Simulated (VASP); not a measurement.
# Si (P6/mmm) in VASP: further runs

The runs below take Si through single point, with LDA.

All numbers are computed with VASP 6.6.1; they aren't measurements. Logs are shortened: lines on timing, memory, paths and dates and some standing lists are left out, and cuts for length are marked.

### Step 1. The cell of the first run

Symmetry: P6/mmm, No. 191, hexagonal system. Conventional cell: a = 2.686 Å, b = 2.686 Å, c = 2.466 Å, α = 90.00°, β = 90.00°, γ = 120.00°. Si (site symmetry 6/mmm) has 8 Si at 2.47 to 2.69 Å within 3.3 Å.

This isn't the form of Si at room conditions, which is diamond.

### Step 2. Single point, LDA (strain +0.025 along x and y, +0.000 along z)

INCAR reads:

```
SYSTEM = Si
ALGO     = Normal         ! electronic algorithm
EDIFF    = 1E-6           ! SCF threshold, eV
ENCUT    = 500            ! plane-wave cutoff, eV
GGA      = CA             ! functional
GGA_COMPAT= .False.      
ISIF     = 2              ! what is computed and relaxed
ISMEAR   = 0              ! smearing method
LASPH    = .True.         ! aspherical terms in the spheres
LCHARG   = .True.         ! write CHGCAR
LELF     = .True.         ! ELF
LREAL    = .False.        ! projectors in reciprocal space
LVHAR    = .True.       
LWAVE    = .False.        ! write WAVECAR
NBANDS   = 8              ! bands
NELM     = 120            ! most SCF steps
PREC     = Accurate       ! precision mode
SIGMA    = 0.15           ! smearing width, eV
```

KPOINTS reads:

```
k-points
0
Gamma
  24 24 20
  0 0 0
```

POSCAR reads:

```
Si
1.0
    2.6860563853      0.0000000000      0.0000000000
   -1.3430281927      2.3261930656      0.0000000000
    0.0000000000      0.0000000000      2.4663543900
Si
1
Direct
    0.0000000000      0.0000000000      0.0000000000
```

Potentials or basis: VASP PAW LDA potentials, release 64 (Si).

Launch:

```console
$ cat potpaw_LDA.64/Si/POTCAR > POTCAR
$ mpirun -np 1 vasp_std > vasp.out
```

OUTCAR:

```text
SYSTEM = Si
   EDIFF = 1E-6
   ENCUT = 500
   GGA = CA
   ISIF = 2
   ISMEAR = 0
   LASPH = .True.
   LREAL = .False.
   NELM = 120
   PREC = Accurate

 ion  position               nearest neighbor table
   1  0.000  0.000  0.000-

  LATTYP: Found a hexagonal cell.
 ALAT       =     2.6860563853
 C/A-ratio  =     0.9182064842

  Lattice vectors:

 A1 = (   2.6860563853,   0.0000000000,   0.0000000000)
 A2 = (  -1.3430281927,   2.3261930656,   0.0000000000)
 A3 = (   0.0000000000,   0.0000000000,   2.4663543900)

Analysis of symmetry for initial positions (statically):
=====================================================================
 Subroutine PRICEL returns:
 Original cell was already a primitive cell.

 Routine SETGRP: Setting up the symmetry group for a
 hexagonal supercell.

 Subroutine GETGRP returns: Found 24 space group operations
 (whereof 24 operations were pure point group operations)
 out of a pool of 24 trial point group operations.

The static configuration has the point symmetry D_6h.

Analysis of symmetry for dynamics (positions and initial velocities):
=====================================================================
 Subroutine PRICEL returns:
 Original cell was already a primitive cell.

 Routine SETGRP: Setting up the symmetry group for a
 hexagonal supercell.

 Subroutine GETGRP returns: Found 24 space group operations
 (whereof 24 operations were pure point group operations)
 out of a pool of 24 trial point group operations.

The dynamic configuration has the point symmetry D_6h.

 Subroutine INISYM returns: Found 24 space group operations
 (whereof 24 operations are pure point group operations),
 and found     1 'primitive' translations

----------------------------------------------------------------------------------------

                                     Primitive cell

  volume of cell :      15.4105

  direct lattice vectors                    reciprocal lattice vectors
     2.686056385  0.000000000  0.000000000     0.372293004  0.214943466  0.000000000
    -1.343028193  2.326193066  0.000000000     0.000000000  0.429886932  0.000000000
     0.000000000  0.000000000  2.466354390     0.000000000  0.000000000  0.405456736

  length of vectors
     2.686056385  2.686056385  2.466354390     0.429886932  0.429886932  0.405456736

  position of ions in fractional coordinates (direct lattice)
     0.000000000  0.000000000  0.000000000

  ion indices of the primitive-cell ions
   primitive index   ion index
                 1           1

----------------------------------------------------------------------------------------

 KPOINTS: k-points

Automatic generation of k-mesh.
 Grid dimensions read from file:
 generate k-points for:   24   24   20

 Generating k-lattice:

  Cartesian coordinates                     Fractional coordinates (reciprocal lattice)
     0.015512208  0.008955978  0.000000000     0.041666667  0.000000000  0.000000000
     0.000000000  0.017911955  0.000000000     0.000000000  0.041666667  0.000000000
     0.000000000  0.000000000  0.020272837     0.000000000  0.000000000  0.050000000

  Length of vectors
     0.017911955  0.017911955  0.020272837

  Shift w.r.t. Gamma in fractional coordinates (k-lattice)
     0.000000000  0.000000000  0.000000000

 Subroutine IBZKPT returns following result:
 ===========================================

 Found    671 irreducible k-points:

 Following reciprocal coordinates:
            Coordinates               Weight
  0.000000  0.000000  0.000000      1.000000
  0.041667  0.000000  0.000000      6.000000
  0.083333  0.000000  0.000000      6.000000
  0.125000  0.000000  0.000000      6.000000
  0.166667  0.000000  0.000000      6.000000
  0.208333  0.000000  0.000000      6.000000
[... 16 lines left out ...]
  0.416667  0.041667  0.000000     12.000000
  0.458333  0.041667  0.000000     12.000000
 [... further k-points ...]
   k-points           NKPTS =    671   k-points in BZ     NKDIM =    671   number of bands    NBANDS=      8
   number of dos      NEDOS =    301   number of ions     NIONS =      1
   total plane-waves  NPLWV =   7200
   dimension x,y,z NGX =    20 NGY =   20 NGZ =   18
   dimension x,y,z NGXF=    40 NGYF=   40 NGZF=   36
   ions per type =               1
   NGX,Y,Z   is equivalent  to a cutoff of  12.38, 12.38, 12.13 a.u.
   NGXF,Y,Z  is equivalent  to a cutoff of  24.76, 24.76, 24.27 a.u.
 SYSTEM =  Si
   PREC   = accura    normal or accurate (medium, high low for compatibility)
   ISTART =      0    job   : 0-new  1-cont  2-samecut
   ICHARG =      2    charge: 1-file 2-atom 10-const
   ISPIN  =      1    spin polarized calculation?
   LNONCOLLINEAR =      F non collinear calculations
   LSORBIT =      F    spin-orbit coupling
   LASPH  =      T    aspherical Exc in radial PAW
   ENCUT  =  500.0 eV  36.75 Ry    6.06 a.u.   4.90  4.90  4.50*2*pi/ulx,y,z
   NELM   =    120;   NELMIN=  2; NELMDL= -5     # of ELM steps
   EDIFF  = 0.1E-05   stopping-criterion for ELM
   LREAL  =      F    real-space projection
   EDIFFG = 0.1E-04   stopping-criterion for IOM
   NSW    =      0    number of steps for IOM
   IBRION =     -1    ionic relax: 0-MD 1-quasi-New 2-CG
   NFREE  =      0    steps in history (QN), initial steepest desc. (CG)
   ISIF   =      2    stress and relaxation
   ISYM   =      2    0-nonsym 1-usesym 2-fastsym
   POTIM  = 0.5000    time-step for ionic-motion
   TEBEG  =    0.0;   TEEND  =   0.0 temperature during run
   PSTRESS=    0.0 pullay stress
   NELECT =       4.0000    total number of electrons
   NUPDOWN=      -1.0000    fix difference up-down
   EMIN   =  10.00;   EMAX   =-10.00  energy-range for DOS
   EFERMI =   0.00;   METHOD = LEGACY
   ISMEAR =     0;   SIGMA  =   0.15  broadening in eV -4-tet -1-fermi 0-gaus
   EFERMI_NEDOS =   21; number of points for ismear=-14 and -15
   IALGO  =     38    algorithm
   IMIX   =      4    mixing-type and parameters
     AMIX     =   0.40;   BMIX     =  1.00
     AMIX_MAG =   1.60;   BMIX_MAG =  1.00
  volume/ion in A,a.u.               =      15.41       104.00
  Fermi-wavevector in a.u.,A,eV,Ry     =   1.044294  1.973429 14.837828  1.090550
  Thomas-Fermi vector in A             =   2.179040
   LORBIT       =      0    0 simple, 1 ext, 2 COOP (PROOUT), +10 PAW based schemes
   GGA     = CA    functional components
   LHFCALC =     F    Hartree Fock is set to
   AEXX    =    0.0000 exact exchange contribution
   IVDW    =     0    specifies the selected vdW correction
   LEPSILON=     F    determine dielectric tensor
   LRPA    =     F    only Hartree local field effects (RPA)
 non-spin polarized calculation
 Gauss-broadening in eV      SIGMA  =   0.15
  energy-cutoff  :      500.00
  volume of cell :       15.41
 maximum number of plane-waves:       405
 NGX is ok and might be reduce to    20

 number of electron       4.0000000 magnetization

 Free energy of the ion-electron system (eV)
  ---------------------------------------------------
  ext. energy  EPLUGINS =         0.00000000
  ---------------------------------------------------
  free energy    TOTEN  =        -5.72114727 eV

  energy without entropy =       -5.71619301  energy(sigma->0) =       -5.71867014

 E-fermi :   9.0583     XC(G=0): -10.9527

 val. band max:        9.0475722548   @ k =   0.2083   0.2083   0.0500
 cond. band min:       9.0593682382   @ k =   0.2500   0.0833   0.2500
 fundamental gap:      0.0117959834
 Fermi energy:         9.0583115979

 k-point     1 :       0.0000    0.0000    0.0000
  band No.  band energies     occupation
      1      -4.6299      2.00000
      2      16.7375      0.00000
      3      17.3580      0.00000
      4      18.2846      0.00000
      5      18.2846      0.00000
      6      20.8408      0.00000
      7      20.8408      0.00000
      8      26.1664      0.00000

 k-point     2 :       0.0417    0.0000    0.0000
  band No.  band energies     occupation
      1      -4.5838      2.00000
      2      16.3870      0.00000
      3      17.3962      0.00000
      4      17.9937      0.00000
      5      18.2108      0.00000
      6      20.7845      0.00000
      7      21.2120      0.00000
      8      26.6700      0.00000

 k-point     3 :       0.0833    0.0000    0.0000
  band No.  band energies     occupation
      1      -4.4455      2.00000
      2      15.4466      0.00000
      3      17.3880      0.00000
      4      17.5105      0.00000
      5      18.0058      0.00000
      6      20.7406      0.00000
      7      22.0585      0.00000
      8      27.7863      0.00000

 k-point     4 :       0.1250    0.0000    0.0000
  band No.  band energies     occupation
      1      -4.2152      2.00000
      2      14.1551      0.00000
      3      16.7269      0.00000
      4      17.7004      0.00000
      5      17.7006      0.00000
      6      20.8286      0.00000
      7      23.1193      0.00000
      8      28.4995      0.00000

 k-point     5 :       0.1667    0.0000    0.0000
  band No.  band energies     occupation
      1      -3.8935      2.00000
      2      12.7072      0.00000
      3      16.0958      0.00000
      4      17.3324      0.00000
      5      17.9656      0.00000
      6      21.0581      0.00000
      7      24.3068      0.00000
      8      29.2282      0.00000

 k-point     6 :       0.2083    0.0000    0.0000
  band No.  band energies     occupation
      1      -3.4810      2.00000
      2      11.2117      0.00000
      3      15.5225      0.00000
      4      16.9410      0.00000
      5      18.3043      0.00000
      6      21.4109      0.00000
      7      25.5890      0.00000
      8      29.9699      0.00000

 k-point     7 :       0.2500    0.0000    0.0000
  band No.  band energies     occupation
      1      -2.9787      2.00000
      2       9.7246      0.00000
      3      15.0181      0.00000
      4      16.5580      0.00000
      5      18.7143      0.00000
      6      21.8707      0.00000
      7      26.9481      0.00000
      8      29.7041      0.00000
[... 133 lines left out ...]
 k-point    20 :       0.2917    0.0417    0.0000
  band No.  band energies     occupation
      1      -2.0258      2.00000
      2       7.6013      2.00000
      3      13.6009      0.00000
      4      16.8618      0.00000
      5      19.4812      0.00000
      6      22.7601      0.00000
      7      28.0302      0.00000
      8      28.7421      0.00000

 k-point    21 :       0.3333    0.0417    0.0000
  band No.  band energies     occupation
      1      -1.3067      2.00000
      2       6.2441      2.00000
      3      13.2777      0.00000
      4      16.6031      0.00000
      5      20.0443      0.00000
      6      23.4284      0.00000
      7      26.9696      0.00000
      8      29.9103      0.00000

 k-point    22 :       0.3750    0.0417    0.0000
  band No.  band energies     occupation
      1      -0.5082      2.00000
      2       4.9621      2.00000
      3      13.0350      0.00000
      4      16.4011      0.00000
      5      20.6404      0.00000
      6      24.1441      0.00000
      7      25.9905      0.00000
      8      29.6343      0.00000

 k-point    23 :       0.4167    0.0417    0.0000
  band No.  band energies     occupation
      1       0.3533      2.00000
      2       3.7763      2.00000
      3      12.8730      0.00000
      4      16.2630      0.00000
      5      21.2162      0.00000
      6      24.8482      0.00000
      7      25.1550      0.00000
      8      28.8707      0.00000

 k-point    24 :       0.4583    0.0417    0.0000
  band No.  band energies     occupation
      1       1.1816      2.00000
      2       2.7853      2.00000
      3      12.7919      0.00000
      4      16.1930      0.00000
      5      21.6285      0.00000
      6      24.6114      0.00000
      7      25.3714      0.00000
      8      28.2854      0.00000

 [... further k-points ...]

------------------------ aborting loop because EDIFF is reached ----------------------------------------

  FORCE on cell =-STRESS in cart. coord.  units (eV):
  Direction    XX          YY          ZZ          XY          YZ          ZX
  --------------------------------------------------------------------------------------
  -------------------------------------------------------------------------------------
  Total       -0.6482354     -0.6482354     -0.2774899      0.0000000     -0.0000000      0.0000000
  in kB      -67.3948875    -67.3948875    -28.8497036      0.0000000     -0.0000000      0.0000000
  external PRESSURE =     -54.5464929 kB  Pullay stress =       0.0000000 kB

 VOLUME and BASIS-vectors are now :
 -----------------------------------------------------------------------------
  energy-cutoff  :      500.00
  volume of cell :       15.41
      direct lattice vectors                 reciprocal lattice vectors
     2.686056385  0.000000000  0.000000000     0.372293004  0.214943466  0.000000000
    -1.343028193  2.326193066  0.000000000     0.000000000  0.429886932  0.000000000
     0.000000000  0.000000000  2.466354390     0.000000000  0.000000000  0.405456736

 POSITION                                       TOTAL-FORCE (eV/Angst)
 -----------------------------------------------------------------------------------
      0.00000      0.00000      0.00000        -0.000000      0.000000      0.000000
 -----------------------------------------------------------------------------------
    total drift:                               -0.000000     -0.000000      0.000000

  FREE ENERGIE OF THE ION-ELECTRON SYSTEM (eV)
  ---------------------------------------------------
  free  energy   TOTEN  =        -5.7211472684 eV

  energy  without entropy=       -5.7161930148  energy(sigma->0) =       -5.71867014
```

It took 40 s on 1 thread of Intel Xeon 8481C, shared host; peak memory 0.17 GiB.

What came out:

```
Free energy            : -5.7211 eV
Pressure               : -5.5 GPa
Band gap on the k mesh : zero (bands 2 and 3 overlap by 12.08 eV)
```

Stress tensor (GPa, compression positive):
```
-6.74  0.00  0.00
 0.00 -6.74  0.00
 0.00  0.00 -2.88
```

Caveat: the cell differs from its parent crystal (strain +0.025 along x and y, +0.000 along z); the cell stands under tension.

### Step 3. Single point, LDA (strain +0.050 along x and y, -0.050 along z)

INCAR reads:

```
SYSTEM = Si
PREC     = Accurate       ! precision mode
ENCUT    = 500            ! plane-wave cutoff, eV
EDIFF    = 1E-6           ! SCF threshold, eV
ISMEAR   = 0              ! smearing method
SIGMA    = 0.15           ! smearing width, eV
LREAL    = .FALSE.        ! projectors in reciprocal space
LASPH    = .TRUE.         ! aspherical terms in the spheres
NELM     = 120            ! most SCF steps
ALGO     = Normal         ! electronic algorithm
ISIF     = 2              ! what is computed and relaxed
LWAVE    = .FALSE.        ! write WAVECAR
LCHARG   = .TRUE.         ! write CHGCAR
GGA      = CA             ! functional
LELF     = .TRUE.         ! ELF
LVHAR    = .TRUE.       
NBANDS   = 8              ! bands
GGA_COMPAT= .FALSE.
```

KPOINTS reads:

```
regular mesh
0
G
  24 24 20
  0 0 0
```

POSCAR reads:

```
Si
1.0
    2.7515699556      0.0000000000      0.0000000000
   -1.3757849778      2.3829294819      0.0000000000
    0.0000000000      0.0000000000      2.3430366705
Si
1
Direct
    0.0000000000      0.0000000000      0.0000000000
```

Potentials or basis: VASP PAW LDA potentials, release 64 (Si).

Launch:

```console
$ cat potpaw_LDA.64/Si/POTCAR > POTCAR
$ mpirun -np 1 vasp_std > vasp.out
```

OUTCAR:

```text
SYSTEM = Si
   PREC = Accurate
   ENCUT = 500
   EDIFF = 1E-6
   ISMEAR = 0
   LREAL = .FALSE.
   LASPH = .TRUE.
   NELM = 120
   ISIF = 2
   GGA = CA

 ion  position               nearest neighbor table
   1  0.000  0.000  0.000-

  LATTYP: Found a hexagonal cell.
 ALAT       =     2.7515699556
 C/A-ratio  =     0.8515272039

  Lattice vectors:

 A1 = (   2.7515699556,   0.0000000000,   0.0000000000)
 A2 = (  -1.3757849778,   2.3829294819,   0.0000000000)
[... 444 lines left out ...]
      8      30.4950      0.00000

 [... further k-points ...]

------------------------ aborting loop because EDIFF is reached ----------------------------------------

  FORCE on cell =-STRESS in cart. coord.  units (eV):
  Direction    XX          YY          ZZ          XY          YZ          ZX
  --------------------------------------------------------------------------------------
  -------------------------------------------------------------------------------------
  Total       -1.0042160     -1.0042160      1.2019764      0.0000000      0.0000000      0.0000000
  in kB     -104.7289808   -104.7289808    125.3532759      0.0000000      0.0000000      0.0000000
  external PRESSURE =     -28.0348952 kB  Pullay stress =       0.0000000 kB

 VOLUME and BASIS-vectors are now :
 -----------------------------------------------------------------------------
  energy-cutoff  :      500.00
  volume of cell :       15.36
      direct lattice vectors                 reciprocal lattice vectors
     2.751569956  0.000000000  0.000000000     0.363428885  0.209825764  0.000000000
    -1.375784978  2.382929482  0.000000000     0.000000000  0.419651529  0.000000000
     0.000000000  0.000000000  2.343036671     0.000000000  0.000000000  0.426796564

 POSITION                                       TOTAL-FORCE (eV/Angst)
 -----------------------------------------------------------------------------------
      0.00000      0.00000      0.00000         0.000000      0.000000      0.000000
 -----------------------------------------------------------------------------------
    total drift:                               -0.000000     -0.000000      0.000000

  FREE ENERGIE OF THE ION-ELECTRON SYSTEM (eV)
  ---------------------------------------------------
  free  energy   TOTEN  =        -5.6659109471 eV

  energy  without entropy=       -5.6625929690  energy(sigma->0) =       -5.66425196
```

OSZICAR:

```text
N       E                     dE             d eps       ncg     rms          rms(c)
DAV:   1    -0.292982372747E+01   -0.29298E+01   -0.17547E+03 11528   0.369E+02
DAV:   2    -0.568055228651E+01   -0.27507E+01   -0.26212E+01 15808   0.307E+01
DAV:   3    -0.569906083939E+01   -0.18509E-01   -0.18501E-01 12416   0.266E+00
DAV:   4    -0.569908805659E+01   -0.27217E-04   -0.27217E-04 17512   0.107E-01
DAV:   5    -0.569908806532E+01   -0.87279E-08   -0.84526E-08 12520   0.111E-03    0.305E+00
DAV:   6    -0.567635393367E+01    0.22734E-01   -0.13047E-02 14008   0.473E-01    0.176E+00
DAV:   7    -0.566599081779E+01    0.10363E-01   -0.22214E-02 14088   0.645E-01    0.117E-01
DAV:   8    -0.566591785817E+01    0.72960E-04   -0.13107E-03 12112   0.224E-01    0.477E-02
DAV:   9    -0.566591169519E+01    0.61630E-05   -0.37194E-05 14592   0.375E-02    0.409E-02
DAV:  10    -0.566591094711E+01    0.74807E-06   -0.27911E-06 12960   0.968E-03
   1 F= -.56659109E+01 E0= -.56642520E+01  d E =-.331798E-02
```

It took 41 s on 1 thread of Intel Xeon 8481C, shared host; peak memory 0.16 GiB.

Results:

* Free energy: -5.6659 eV
* Pressure: -2.8 GPa
* Band gap on the k mesh: zero (bands 2 and 3 overlap by 12.51 eV)

Levels at points of the mesh, in eV from the Fermi level:
```csv
k point,band 1,band 2,band 3,band 4,band 5,band 6
"(0.00, 0.00, 0.00)",-13.67,7.96,7.96,8.07,10.82,11.08
"(0.50, 0.00, 0.00)",-8.24,-6.56,3.71,5.71,14.68,16.84
"(0.00, 0.00, 0.50)",-7.71,-6.73,12.37,12.37,14.50,14.50
"(0.50, 0.00, 0.50)",-2.64,-1.77,-1.36,1.78,8.22,11.13
```

Caveat: the cell differs from its parent crystal (strain +0.050 along x and y, -0.050 along z); the stress differs along the axes, from -10 to 13 GPa.

The gap in the log of VASP goes by the Fermi energy; the results here count the filled bands.